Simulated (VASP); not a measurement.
# ZnSn6O16 (a cell with a defect) in VASP: settings compared, part 2 of 2

VASP 6.6.1. Earlier steps stand in the parts before.

**3. Single point, PBE**

Input file INCAR:

```
  PREC = Accurate
  ENCUT = 520
  EDIFF = 1E-6
  ISMEAR = -1
  SIGMA = 0.01
  LREAL = F
  LASPH = T
  NELM = 120
  ALGO = Normal
  ISIF = 2
  LWAVE = F
  LCHARG = F
  GGA = PE
  NELECT = 196.0
  NBANDS = 113
  GGA_COMPAT = F
```

Input file KPOINTS:

```
Automatic mesh
0
Gamma
  1 1 1
  0.25 0.25 0.25
```

Input file POSCAR:

```
ZnSn6O16
1.0
    4.8274600300      4.8274600300      0.0000000000
   -4.8274600300      4.8274600300      0.0000000000
    0.0000000000      0.0000000000      6.4759066800
Sn Zn O
6 1 16
Direct
    0.0347193967      0.4999613637      0.2473364857
    0.4866633769     -0.0034726336      0.2504714907
   -0.0043475243      0.0080078343      0.0009010321
   -0.0085129654      0.5000598627      0.7535885307
    0.5054457178     -0.0014276659      0.7469829692
   -0.0030924130     -0.0075939521      0.4999547029
    0.5379997937      0.5083817338      0.4328947495
    0.0064624046      0.8095134865      0.2434968689
    0.4677628579      0.2842997128      0.2655138631
    0.0063727094      0.1900767680      0.2560771923
    0.4623157905      0.7095648599      0.2359309785
    0.2962774401      0.0118489847     -0.0115946699
    0.8234388219      0.4946414854      0.0168424292
    0.1968439913      0.4867724405     -0.0156541786
    0.6954940029      0.0098379893      0.0084664592
   -0.0119029468      0.8099460121      0.7572235429
    0.5157798272      0.2862883362      0.7011018263
   -0.0154858869      0.1897963928      0.7442417314
    0.5270447573      0.7090939083      0.7327491322
    0.2918436385     -0.0141315515      0.5087230503
    0.8224542462      0.5049924774      0.4862023429
    0.1952038948      0.5113005565      0.5121939157
    0.7012360494     -0.0139446002      0.4855318576
```

Potentials or basis: VASP PAW PBE potentials, release 64 (Sn_d, Zn, O).

On the command line:

```sh
cat potpaw_PBE.64/Sn_d/POTCAR potpaw_PBE.64/Zn/POTCAR potpaw_PBE.64/O/POTCAR > POTCAR
mpirun -np 1 vasp_std > vasp.out
```

OUTCAR:

```text
PREC = Accurate
   ENCUT = 520
   EDIFF = 1E-6
   ISMEAR = -1
   LREAL = F
   LASPH = T
   NELM = 120
   ISIF = 2
   GGA = PE
   NELECT = 196.0

 ion  position               nearest neighbor table
   1  0.035  0.500  0.247-  14 2.03  22 2.04  13 2.08  21 2.12   8 2.12  10 2.13   4 3.21   4 3.29
                             3 3.73   6 3.75
   2  0.487  0.997  0.250-  11 1.97   9 1.97  23 2.11  15 2.12  20 2.14  12 2.14   5 3.22   5 3.26
                             6 3.71   3 3.72
   3  0.996  0.008  0.001-  15 2.05  12 2.05  10 2.07  18 2.08   8 2.08  16 2.08   6 3.23   6 3.25
[... 696 lines left out ...]
  Total       48.2064681     48.6051485     42.6540185      0.1475681      0.6706944      0.2035490
  in kB      255.8868364    258.0030894    226.4136389      0.7833124      3.5601421      1.0804672
  external PRESSURE =     246.7678549 kB  Pullay stress =       0.0000000 kB

 VOLUME and BASIS-vectors are now :
 -----------------------------------------------------------------------------
  energy-cutoff  :      520.00
  volume of cell :      301.83
      direct lattice vectors                 reciprocal lattice vectors
     4.827460030  4.827460030  0.000000000     0.103574136  0.103574136  0.000000000
    -4.827460030  4.827460030  0.000000000    -0.103574136  0.103574136  0.000000000
     0.000000000  0.000000000  6.475906680     0.000000000  0.000000000  0.154418532

 POSITION                                       TOTAL-FORCE (eV/Angst)
 -----------------------------------------------------------------------------------
     -2.24594      2.58115      1.60173        -0.130835     -0.077838      0.064631
     -2.46135      7.16004      1.62203         0.033085      0.003743      0.026288
      4.76782      4.84513      0.00583         0.025202     -0.066391     -0.039733
      2.37235      7.20038      4.88017         0.004461      0.048250     -0.200241
     -2.38055      7.26059      4.83739         0.017473     -0.009612     -0.116218
      0.02173      9.60333      3.23766         0.059244     -0.011492     -0.022412
[... 15 lines left out ...]
     -1.52594      3.41062      3.31692         0.112155      0.006077     -0.127894
     -1.37495      8.14533      3.14426         0.013797      0.086815     -0.021195
 -----------------------------------------------------------------------------------
    total drift:                                0.000063      0.001875     -0.001824

  FREE ENERGIE OF THE ION-ELECTRON SYSTEM (eV)
  ---------------------------------------------------
  free  energy   TOTEN  =      -110.4914637608 eV

  energy  without entropy=     -110.4757090764  energy(sigma->0) =     -110.48358642
```

It took 4.4 min on 1 thread of Intel Xeon Platinum 8559C (Emerald Rapids), shared host; peak memory 0.4 GiB.

Results:

```
Free energy   : -110.4915 eV
Largest force : 1.499 eV/Å
```

Forces on the atoms (eV/Å):
```
Sn  -0.131 -0.078  0.065
Sn   0.033  0.004  0.026
Sn   0.025 -0.066 -0.040
Sn   0.004  0.048 -0.200
Sn   0.017 -0.010 -0.116
Sn   0.059 -0.011 -0.022
Zn  -0.484 -0.504  1.326
O    0.004  0.008 -0.062
O   -0.026  0.072 -0.160
O   -0.026  0.055 -0.051
O    0.184  0.106  0.101
O    0.125  0.029  0.026
O    0.030  0.017 -0.252
O    0.108  0.113  0.078
O   -0.011  0.001 -0.094
O    0.051  0.002 -0.040
O   -0.072  0.158 -0.089
O    0.000  0.084  0.009
O    0.050 -0.129 -0.342
O   -0.048  0.022 -0.011
O   -0.021 -0.013 -0.003
O    0.112  0.006 -0.128
O    0.014  0.087 -0.021
```

Caveat: the cell carries a net charge on a neutralising background, which shifts energy and pressure; the cell is charged against a uniform background, so pressure and absolute levels hang on convention; spin-orbit coupling is left out, which moves the levels of the heavy elements.

**4. Single point, LDA**

Input file INCAR:

```
SYSTEM = ZnSn6O16
PREC = Accurate
ENCUT = 520
EDIFF = 1E-6
ISMEAR = -1
SIGMA = 0.01
LREAL = .False.
LASPH = .True.
NELM = 120
ALGO = Normal
ISIF = 2
LWAVE = .False.
LCHARG = .False.
NBANDS = 113
NELECT = 196.0
GGA_COMPAT = .False.
```

KPOINTS is that of step 3.

Input file POSCAR:

```
ZnSn6O16
1.0
    4.8274600300      4.8274600300      0.0000000000
   -4.8274600300      4.8274600300      0.0000000000
    0.0000000000      0.0000000000      6.4759066800
Sn Zn O
6 1 16
Direct
    0.0502386700      0.5004776600      0.2465582000
    0.4830055500     -0.0023047400      0.2457955700
   -0.0060815400      0.0091632200     -0.0010018700
   -0.0167957000      0.5007074200      0.7554555500
    0.5036644100     -0.0028516900      0.7458995600
   -0.0049513700     -0.0089559000      0.4969594400
    0.5932037800      0.5078709500      0.3125901400
    0.0057542600      0.8090784900      0.2405378300
    0.4518063000      0.2811809400      0.2686691200
    0.0059435900      0.1909370800      0.2556079600
    0.4435941000      0.7148763300      0.2203083800
    0.2916938300      0.0161206400     -0.0151407100
    0.8190512300      0.4936897600      0.0293569200
    0.1952161900      0.4865807500     -0.0224771800
    0.6955112800      0.0134012500      0.0106884500
   -0.0169566700      0.8102126800      0.7555098000
    0.5178483500      0.2804409500      0.7077413400
   -0.0209230700      0.1904617200      0.7408246400
    0.5315760800      0.7126565300      0.7567760500
    0.2911234400     -0.0181939900      0.5063934000
    0.8228892600      0.5064791700      0.4786843800
    0.1896592900      0.5126678100      0.5200179700
    0.6975596600     -0.0186962500      0.4795244000
```

Potentials or basis: VASP PAW LDA potentials, release 64 (Sn_d, Zn, O).

On the command line:

```sh
cat potpaw_LDA.64/Sn_d/POTCAR potpaw_LDA.64/Zn/POTCAR potpaw_LDA.64/O/POTCAR > POTCAR
mpirun -np 1 vasp_std > vasp.out
```

It took 4.5 min on 1 thread of Intel Xeon Platinum 8559C (Emerald Rapids), shared host; peak memory 0.34 GiB.

It converged, with:

| Quantity | Value |
| --- | --- |
| Free energy | -128.0415 eV |
| Largest force | 0.421 eV/Å |

Forces in eV/Å, atoms in the order of the input:
```
Sn  -0.018 -0.026  0.168
Sn  -0.012 -0.030  0.018
Sn   0.014 -0.011  0.007
Sn   0.055  0.031 -0.179
Sn   0.009 -0.064 -0.033
Sn   0.008  0.023 -0.010
Zn   0.023 -0.082  0.039
O   -0.071  0.091 -0.003
O    0.057  0.083  0.026
O    0.092 -0.051 -0.033
O    0.176  0.241  0.160
O    0.095 -0.019  0.094
O    0.236  0.274  0.001
O   -0.287 -0.279  0.131
O   -0.023 -0.025 -0.013
O   -0.060  0.044 -0.014
O    0.262 -0.169 -0.044
O    0.069 -0.050  0.052
O   -0.287  0.253 -0.035
O   -0.036  0.042 -0.007
O   -0.041  0.005 -0.225
O   -0.224 -0.300 -0.104
O   -0.037  0.016  0.004
```

Levels at points of the mesh, in eV from the Fermi level:
```csv
k point,band 95,band 96,band 97,band 98,band 99,band 100,band 101,band 102
"(0.25, 0.25, 0.25)",-0.26,-0.20,-0.12,-0.01,0.04,2.59,3.94,4.24
```

Caveat: the cell carries a net charge on a neutralising background, which shifts energy and pressure; the cell is charged against a uniform background, so pressure and absolute levels hang on convention; spin-orbit coupling is left out, which moves the levels of the heavy elements.

**5. Single point, r2SCAN**

POSCAR is that of step 4.

Input file INCAR.step1:

```
SYSTEM = ZnSn6O16
PREC = Accurate ; ENCUT = 580
ISMEAR = -1 ; SIGMA = 0.01
LREAL = .FALSE. ; LASPH = .TRUE.
NELM = 120 ; NELECT = 196.0
NBANDS = 113 ; GGA = PE
ALGO = Normal ; EDIFF = 1E-5
LWAVE = .TRUE. ; LCHARG = .FALSE.
GGA_COMPAT = .FALSE.
```

Input file INCAR.step2:

```
SYSTEM = ZnSn6O16
PREC = Accurate ; ENCUT = 580
EDIFF = 1E-6 ; ISMEAR = -1
SIGMA = 0.01 ; LREAL = .FALSE.
LASPH = .TRUE. ; NELM = 120
ALGO = Normal ; ISIF = 2
LWAVE = .FALSE. ; LCHARG = .FALSE.
METAGGA = R2SCAN ; LMIXTAU = .TRUE.
NELECT = 196.0 ; NBANDS = 113
ISTART = 1 ; GGA_COMPAT = .FALSE.
```

KPOINTS is that of step 4.

Potentials or basis: VASP PAW PBE potentials, release 64 (Sn_d, Zn, O).

On the command line:

```sh
cat potpaw_PBE.64/Sn_d/POTCAR potpaw_PBE.64/Zn/POTCAR potpaw_PBE.64/O/POTCAR > POTCAR
cp INCAR.step1 INCAR
mpirun -np 1 vasp_std > vasp.out
cp INCAR.step2 INCAR
mpirun -np 1 vasp_std > vasp.out
```

Wall time 14 min (1 thread of Intel Xeon Platinum 8559C (Emerald Rapids), shared host); peak memory 0.48 GiB.

The run converged. Its results:

```yaml
Free_energy: -263.5346 eV
Largest_force: 0.415 eV/Å
```

Forces in eV/Å, atoms in the order of the input:
```
Sn   0.019  0.016  0.199
Sn  -0.013 -0.076  0.012
Sn   0.025 -0.017 -0.016
Sn   0.057  0.035 -0.219
Sn  -0.031 -0.111 -0.017
Sn   0.013  0.043  0.015
Zn   0.022 -0.045  0.101
O   -0.049  0.069 -0.026
O    0.152 -0.077 -0.025
O    0.073 -0.027 -0.020
O    0.007  0.344  0.091
O    0.067 -0.051  0.050
O    0.210  0.241 -0.076
O   -0.270 -0.288  0.128
O   -0.016 -0.006  0.008
O   -0.024  0.008  0.009
O    0.194 -0.072 -0.020
O    0.039 -0.012  0.040
O   -0.195  0.178 -0.036
O   -0.064  0.022  0.035
O    0.032  0.096 -0.085
O   -0.227 -0.298 -0.103
O   -0.021  0.028 -0.042
```

Levels at points of the mesh, in eV from the Fermi level:
```tsv
k point	band 94	band 95	band 96	band 97	band 98	band 99	band 100	band 101	band 102	band 103
(0.25, 0.25, 0.25)	-0.43	-0.26	-0.19	-0.12	-0.02	0.04	3.18	4.66	4.98	5.30
```

Caveat: the cell carries a net charge on a neutralising background, which shifts energy and pressure; the cell is charged against a uniform background, so pressure and absolute levels hang on convention; the PAW data sets were made with another functional, which shifts forces and pressure a little; spin-orbit coupling is left out, which moves the levels of the heavy elements.
